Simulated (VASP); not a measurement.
# SiC in VASP: further runs, part 2 of 2

VASP 6.6.1. Earlier steps stand in the parts before.

## 3. Single point, PBE+D3(BJ)

INCAR

```
SYSTEM = SiC
PREC = Accurate ; ENCUT = 520
EDIFF = 1E-6 ; ISMEAR = 0
SIGMA = 0.02 ; LREAL = .FALSE.
LASPH = .TRUE. ; NELM = 120
ALGO = Normal ; ISIF = 2
LWAVE = .FALSE. ; LCHARG = .TRUE.
LDIPOL = .TRUE. ; IDIPOL = 3
DIPOL = 0.5 0.5 0.500 ; GGA = PE
IVDW = 12 ; LELF = .TRUE.
LVHAR = .TRUE. ; LVACPOTAV = .TRUE.
NBANDS = 11 ; GGA_COMPAT = .FALSE.
NELMDL = -8
```

KPOINTS

```
Automatic mesh
0
G
  9 9 1
  0 0 0
```

POSCAR

```
SiC
1.0
    3.0160000000      0.0000000000      0.0000000000
   -1.5080000000      2.6119326178      0.0000000000
    0.0000000000      0.0000000000     28.0000000000
C Si
1 1
Direct
    0.3333333333      0.6666666667      0.5153035714
    0.6666666667      0.3333333333      0.4846964286
```

Potentials or basis: VASP PAW PBE potentials, release 64 (C, Si).

Started as:

```sh
cat potpaw_PBE.64/C/POTCAR potpaw_PBE.64/Si/POTCAR > POTCAR
mpirun -np 1 vasp_std > vasp.out
```

Run time: 44 s. Hardware: 1 thread of Intel Xeon Platinum 8559C (Emerald Rapids), shared host; peak memory 0.34 GiB.

Results (log left out):

- Free energy: -12.1182 eV
- Largest force: 5.371 eV/Å
- Band gap on the k mesh: zero (bands 4 and 5 overlap by 0.24 eV)
- Dispersion energy per atom: -0.126 eV

Forces on the atoms (eV/Å):
```
C    0.000  0.000 -5.371
Si   0.000  0.000  5.371
```

Levels at points of the mesh, in eV from the Fermi level:
| k point | band 1 | band 2 | band 3 | band 4 | band 5 | band 6 | band 7 | band 8 | band 9 |
| --- | --- | --- | --- | --- | --- | --- | --- | --- | --- |
| (0.00, 0.00, 0.00) | -13.72 | -5.46 | 0.09 | 0.24 | 0.24 | 3.20 | 3.69 | 4.62 | 5.38 |

## 4. Single point, PBE+D3(BJ)

INCAR

```
SYSTEM = SiC
  PREC = Accurate
  ENCUT = 520
  EDIFF = 1E-6
  ISMEAR = 0
  SIGMA = 0.02
  LREAL = .False.
  LASPH = .True.
  NELM = 120
  ALGO = Normal
  ISIF = 2
  LWAVE = .False.
  LCHARG = .False.
  LDIPOL = .True.
  IDIPOL = 3
  DIPOL = 0.5 0.5 0.500
  GGA = PE
  IVDW = 12
  NBANDS = 11
  GGA_COMPAT = .False.
  NELMDL = -8
```

KPOINTS

```
Automatic mesh
0
Gamma
  9 9 1
  0 0 0
```

POSCAR

```
SiC
1.0
    3.0160000000      0.0000000000      0.0000000000
   -1.5080000000      2.6119326178      0.0000000000
    0.0000000000      0.0000000000     28.0000000000
C Si
1 1
Direct
    0.3333333333      0.6666666667      0.5025535714
    0.6666666667      0.3333333333      0.4974464286
```

Started as:

```sh
cat potpaw_PBE.64/C/POTCAR potpaw_PBE.64/Si/POTCAR > POTCAR
mpirun -np 1 vasp_std > vasp.out
```

Wall time 47 s (1 thread of Intel Xeon Platinum 8559C (Emerald Rapids), shared host); peak memory 0.34 GiB.

The run converged. Its results:

| Item | Value |
| --- | --- |
| Free energy | -14.1702 eV |
| Largest force | 0.723 eV/Å |
| Band gap on the k mesh | 2.60 eV (least direct gap 2.66 eV) |
| Dispersion energy per atom | -0.128 eV |

Forces on the atoms (eV/Å):
```
C    0.000  0.000 -0.723
Si   0.000  0.000  0.723
```

Levels at points of the mesh, in eV from the valence-band top:
```csv
k point,band 2,band 3,band 4,band 5,band 6,band 7
"(0.00, 0.00, 0.00)",-4.01,-1.15,-1.15,2.93,4.64,4.93
```

## 5. Single point, PBE+D3(BJ)

INCAR

```
PREC = Accurate
ENCUT = 520
EDIFF = 1E-6
ISMEAR = 0
SIGMA = 0.02
LREAL = False
LASPH = True
NELM = 120
ALGO = Normal
ISIF = 2
LWAVE = False
LCHARG = False
LDIPOL = True
IDIPOL = 3
DIPOL = 0.5 0.5 0.500
GGA = PE
IVDW = 12
NBANDS = 11
GGA_COMPAT = False
NELMDL = -8
```

KPOINTS

```
regular mesh
0
Gamma
  9 9 1
```

POSCAR

```
SiC
1.0
    3.0160000000      0.0000000000      0.0000000000
   -1.5080000000      2.6119326178      0.0000000000
    0.0000000000      0.0000000000     28.0000000000
C Si
1 1
Direct
    0.3333333333      0.6666666667      0.5076607143
    0.6666666667      0.3333333333      0.4923392857
```

Potentials or basis: VASP PAW PBE potentials, release 64 (C, Si).

Started as:

```sh
cat potpaw_PBE.64/C/POTCAR potpaw_PBE.64/Si/POTCAR > POTCAR
mpirun -np 1 vasp_std > vasp.out
```

OUTCAR:

```text
PREC = Accurate
   ENCUT = 520
   EDIFF = 1E-6
   ISMEAR = 0
   LREAL = False
   LASPH = True
   NELM = 120
   ISIF = 2
   GGA = PE
   IVDW = 12
   NELMDL = -8
 IVDW          = 12

 ion  position               nearest neighbor table
   1  0.333  0.667  0.508-   2 1.79   2 1.79   2 1.79
   2  0.667  0.333  0.492-   1 1.79   1 1.79   1 1.79

  LATTYP: Found a hexagonal cell.
 ALAT       =     3.0160000000
 C/A-ratio  =     9.2838196286

  Lattice vectors:

 A1 = (   3.0160000000,   0.0000000000,   0.0000000000)
 A2 = (  -1.5080000000,   2.6119326178,   0.0000000000)
[... 348 lines left out ...]

  FORCE on cell =-STRESS in cart. coord.  units (eV):
  Direction    XX          YY          ZZ          XY          YZ          ZX
  --------------------------------------------------------------------------------------
  -------------------------------------------------------------------------------------
  Total       1.96730     1.96730    -0.96637     0.00000     0.00000     0.00000
  in kB      14.28992    14.28992    -7.01944     0.00000     0.00000     0.00000
  external pressure =        7.19 kB  Pullay stress =        0.00 kB

 VOLUME and BASIS-vectors are now :
 -----------------------------------------------------------------------------
  energy-cutoff  :      520.00
  volume of cell :      220.57
      direct lattice vectors                 reciprocal lattice vectors
     3.016000000  0.000000000  0.000000000     0.331564987  0.191429134  0.000000000
    -1.508000000  2.611932618  0.000000000     0.000000000  0.382858269  0.000000000
     0.000000000  0.000000000 28.000000000     0.000000000  0.000000000  0.035714286

 POSITION                                       TOTAL-FORCE (eV/Angst)
 -----------------------------------------------------------------------------------
     -0.00000      1.74129     14.21450        -0.000000      0.000000     -2.243396
      1.50800      0.87064     13.78550         0.000000     -0.000000      2.243396
 -----------------------------------------------------------------------------------
    total drift:                                0.000000     -0.000000      0.000072

  FREE ENERGIE OF THE ION-ELECTRON SYSTEM (eV)
  ---------------------------------------------------
  free  energy   TOTEN  =       -13.7529958272 eV

  energy  without entropy=      -13.7529958272  energy(sigma->0) =      -13.75299583

 vacuum level on the upper side and lower side of the slab         2.141         0.303
```

stdout:

```text
POSCAR found type information on POSCAR C Si
 POSCAR found :  2 types and       2 ions
 scaLAPACK will be used
 LDA part: xc-table for (Slater+PW92), standard interpolation
 POSCAR, INCAR and KPOINTS ok, starting setup
 FFT: planning ... GRIDC
 FFT: planning ... GRID_SOFT
 FFT: planning ... GRID
 WAVECAR not read
 entering main loop
```

Wall time 43 s (1 thread of Intel Xeon Platinum 8559C (Emerald Rapids), shared host); peak memory 0.34 GiB.

Results:

| Item | Value |
| --- | --- |
| Free energy | -13.7530 eV |
| Largest force | 2.243 eV/Å |
| Band gap on the k mesh | 1.81 eV (least direct gap 1.89 eV) |
| Dispersion energy per atom | -0.127 eV |

Forces on the atoms (eV/Å):
```
C    0.000  0.000 -2.243
Si   0.000  0.000  2.243
```

Levels at points of the mesh, in eV from the valence-band top:
```csv
k point,band 1,band 2,band 3,band 4,band 5,band 6,band 7,band 8
"(0.00, 0.00, 0.00)",-13.81,-4.15,-0.62,-0.62,2.02,4.25,4.70,5.52
```

## 6. Single point, PBE+D3(BJ)

INCAR

```
SYSTEM = SiC
  PREC = Accurate
  ENCUT = 520
  EDIFF = 1E-6
  ISMEAR = 0
  SIGMA = 0.02
  LREAL = .FALSE.
  LASPH = .TRUE.
  NELM = 120
  ALGO = Normal
  ISIF = 2
  LWAVE = .FALSE.
  LCHARG = .FALSE.
  LDIPOL = .TRUE.
  IDIPOL = 3
  DIPOL = 0.5 0.5 0.500
  GGA = PE
  IVDW = 12
  NBANDS = 11
  GGA_COMPAT = .FALSE.
  NELMDL = -8
```

KPOINTS

```
regular mesh
0
G
  9 9 1
  0 0 0
```

POSCAR

```
SiC
1.0
    3.0160000000      0.0000000000      0.0000000000
   -1.5080000000      2.6119326178      0.0000000000
    0.0000000000      0.0000000000     28.0000000000
C Si
1 1
Direct
    0.3333333333      0.6666666667      0.5127500000
    0.6666666667      0.3333333333      0.4872500000
```

Potentials or basis: VASP PAW PBE potentials, release 64 (C, Si).

Started as:

```sh
cat potpaw_PBE.64/C/POTCAR potpaw_PBE.64/Si/POTCAR > POTCAR
mpirun -np 1 vasp_std > vasp.out
```

Run time: 41 s. Hardware: 1 thread of Intel Xeon Platinum 8559C (Emerald Rapids), shared host; peak memory 0.34 GiB.

Results (log left out):

* Free energy: -12.8263 eV
* Largest force: 4.402 eV/Å
* Band gap on the k mesh: 0.64 eV (least direct gap 0.77 eV)
* Dispersion energy per atom: -0.126 eV

Forces on the atoms (eV/Å):
```
C    0.000  0.000 -4.402
Si   0.000  0.000  4.402
```

Levels at points of the mesh, in eV from the valence-band top:
```csv
k point,band 2,band 3,band 4,band 5,band 6,band 7
"(0.00, 0.00, 0.00)",-4.91,0.00,0.00,0.77,3.57,4.07
```

## 7. Single point, PBE+D3(BJ)

INCAR

```
PREC     = Accurate       # precision mode
ENCUT    = 520            # plane-wave cutoff, eV
EDIFF    = 1E-6           # SCF threshold, eV
ISMEAR   = 0              # smearing method
SIGMA    = 0.02           # smearing width, eV
LREAL    = False          # projectors in reciprocal space
LASPH    = True           # aspherical terms in the spheres
NELM     = 120            # most SCF steps
ALGO     = Normal         # electronic algorithm
ISIF     = 2              # what is computed and relaxed
LWAVE    = False          # write WAVECAR
LCHARG   = False          # write CHGCAR
LDIPOL   = True         
IDIPOL   = 3            
DIPOL    = 0.5 0.5 0.500
GGA      = PE             # functional
IVDW     = 12             # dispersion correction
NBANDS   = 11             # bands
GGA_COMPAT= False        
NELMDL   = -8
```

KPOINTS

```
Automatic mesh
0
Gamma
  9 9 1
```

POSCAR

```
SiC
1.0
    3.0160000000      0.0000000000      0.0000000000
   -1.5080000000      2.6119326178      0.0000000000
    0.0000000000      0.0000000000     28.0000000000
C Si
1 1
Direct
    0.3333333333      0.6666666667      0.5178571429
    0.6666666667      0.3333333333      0.4821428571
```

Started as:

```sh
cat potpaw_PBE.64/C/POTCAR potpaw_PBE.64/Si/POTCAR > POTCAR
mpirun -np 1 vasp_std > vasp.out
```

Wall time 36 s (1 thread of Intel Xeon Platinum 8559C (Emerald Rapids), shared host); peak memory 0.33 GiB.

The run converged. Its results:

```
Free energy                : -11.3738 eV
Largest force              : 5.521 eV/Å
Band gap on the k mesh     : zero (bands 4 and 5 overlap by 0.93 eV)
Dispersion energy per atom : -0.125 eV
```

Forces on the atoms (eV/Å):
```
C    0.000  0.000 -5.521
Si   0.000  0.000  5.521
```

Levels at points of the mesh, in eV from the Fermi level:
```
           k point  band 1  band 2  band 3  band 4  band 5  band 6  band 7  band 8  band 9
(0.00, 0.00, 0.00)  -13.38   -5.63   -0.15    0.76    0.76    3.42    3.99    4.92    5.60
```

## 8. Summary

```csv
cell,gap on the mesh (eV),largest force (eV/Å)
"as given, atomic positions A",1.45,3.21
"as given, atomic positions B",none,5.37
"as given, atomic positions C",2.60,0.72
"as given, atomic positions D",1.81,2.24
"as given, atomic positions E",0.64,4.40
"as given, atomic positions F",none,5.52
```

Alike in all rows: task single point; level PBE+D3(BJ); potentials or basis VASP PAW PBE potentials, release 64 (C, Si); no spin polarisation; k mesh 9 × 9 × 1; cutoff (eV) 520; smearing gaussian 0.02 eV.

Absolute energies hang on the potentials; compare differences alone.
